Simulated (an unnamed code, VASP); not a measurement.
## Two plane-wave programs on InP

File INCAR:

```
SYSTEM = InP
PREC = Accurate
ENCUT = 500
EDIFF = 1E-6
ISMEAR = 1
SIGMA = 0.1
LREAL = .False.
LASPH = .True.
NELM = 120
ALGO = Normal
ISIF = 2
LWAVE = .False.
LCHARG = .False.
GGA = PE
NBANDS = 16
GGA_COMPAT = .False.
```

KPOINTS

```
regular mesh
0
Gamma
  3 3 3
  0 0 0
```

File POSCAR:

```
InP
1.0
    0.0000000000      2.9305000000      2.9305000000
    2.9305000000      0.0000000000      2.9305000000
    2.9305000000      2.9305000000      0.0000000000
In P
1 1
Direct
    0.0040533701      0.0018778819     -0.0071742521
    0.2349739475      0.2430385095      0.2765952068
```

Input for the unnamed code:

```yaml
crystal:
  lattice:
    - [0.0, 2.9305, 2.9305]
    - [2.9305, 0.0, 2.9305]
    - [2.9305, 2.9305, 0.0]
  atoms:
    - { symbol: In, position: [0.004053370130416964, 0.001877881933846868, -0.007174252145737445] }
    - { symbol: P, position: [0.234973947456388, 0.24303850953509987, 0.27659520678980176] }
basis:
  ecutwfc: 550.0
kpoints:
  mp_grid:
    grid: [3, 3, 3]
hamiltonian:
  xc: pbe
  pseudopotentials:
    kind: paw
scf:
  occupations:
    method: methfessel_paxton
output:
  forces: true
```

Alike in both runs: task single point; functional PBE; k mesh 3 × 3 × 3; no spin polarisation.

|  | VASP | unnamed code |
| --- | --- | --- |
| version | VASP 6.6.1 | unnamed code |
| potentials or method | VASP PAW PBE potentials, release 64 (In_d, P), cutoff 500 eV | plane waves, PAW |
| occupations | methfessel-paxton of order 1, width 0.1 eV | methfessel-paxton of order 1 |
| valence electrons in the cell | 18 | 18 |

```csv
,VASP,unnamed code,unnamed code less VASP
rms of the force components (eV/Å),0.683,0.690,+0.0067
```

Atom by atom the forces differ by 0.007 eV/Å (rms over components).

The k mesh is coarse, so the values compare programs but aren't converged.
